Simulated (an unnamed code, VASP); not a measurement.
## Two plane-wave programs on Mg3B

INCAR

```
SYSTEM = Mg3B
PREC = Accurate
ENCUT = 600
EDIFF = 1E-6
ISMEAR = 0
SIGMA = 0.1
LREAL = .FALSE.
LASPH = .TRUE.
NELM = 80
ALGO = Fast
ISIF = 3
LWAVE = .FALSE.
LCHARG = .FALSE.
GGA = PE
IBRION = 2
NSW = 100
EDIFFG = -0.01
```

File KPOINTS:

```
regular mesh
0
G
  12 12 12
  0 0 0
```

POSCAR

```
Mg3B
1.0
    0.0000000000      3.2235114882      3.2235114882
    3.2235114882      0.0000000000      3.2235114882
    3.2235114882      3.2235114882      0.0000000000
Mg B
3 1
Direct
    0.5000000000      0.5000000000      0.5000000000
    0.2500000000      0.2500000000      0.2500000000
    0.7500000000      0.7500000000      0.7500000000
    0.0000000000      0.0000000000      0.0000000000
```

Input for the unnamed code:

```yaml
crystal:
  lattice:
    - [0.0, 3.2235114882, 3.2235114882]
    - [3.2235114882, 0.0, 3.2235114882]
    - [3.2235114882, 3.2235114882, 0.0]
  atoms:
    - { symbol: Mg, position: [0.5, 0.5, 0.5] }
    - { symbol: Mg, position: [0.25, 0.25, 0.25] }
    - { symbol: Mg, position: [0.75, 0.75, 0.75] }
    - { symbol: B, position: [0.0, 0.0, 0.0] }
basis:
  ecutwfc: 420
kpoints:
  mp_grid: { grid: [12, 12, 12] }
hamiltonian:
  xc: pbe
scf:
  occupations: { method: gaussian, width: 0.1 }
output:
  forces: true
  stress: true
  eigenvalues: true
relax:
  adjacent_minimum: "off"
  f_tol: 0.01
  max_steps: 80
  cell: { stress_tol: 0.05 }
```

Alike in both runs: task relaxation of cell and atoms; functional PBE; k mesh 12 × 12 × 12; occupations gaussian, width 0.1 eV; no spin polarisation.

|  | VASP | unnamed code |
| --- | --- | --- |
| version | VASP 6.6.1 | unnamed code |
| potentials or method | VASP PAW PBE potentials, release 64 (Mg, B), cutoff 600 eV | scalar-relativistic, plane waves, PAW |
| valence electrons in the cell | 9 | 33 |

|  | VASP | unnamed code | unnamed code less VASP |
| --- | --- | --- | --- |
| gap on the k mesh at the Fermi level, each at its own relaxed structure (eV) | none | none | - |
| relaxed volume (Å³/atom) | 16.72 | 16.75 | +0.032 |
| relaxed cell length with the largest relative difference (Å) | 4.556 | 4.559 | +0.0029 |

A gap of «none» marks a metal or a gap that the smearing closes. VASP's potentials hold 9 valence electrons a cell and the unnamed code's 33, so a difference there can come from the potentials and not from the codes.

Run times:

|  | unnamed code | VASP |
| --- | --- | --- |
| wall time | 5.2 s | not given |
| run on | 1 thread | 1 core |
| processor | Intel Xeon 6975P-C (Granite Rapids) | Intel Xeon 6975P-C (Granite Rapids) |
| launch command | `dft run input.yaml --threads 1 --pin off --max-ram 2560MiB --backend cpu --events-out ev --progress --plain --runs-dir out` | `mpirun -np 1 vasp_std > vasp.out` |

Each time is that of a single run on a shared host, so it is rough. The unnamed code's time covers its whole relaxation, of 2 steps. The unnamed code was a development build. These times show the scale of the cost.
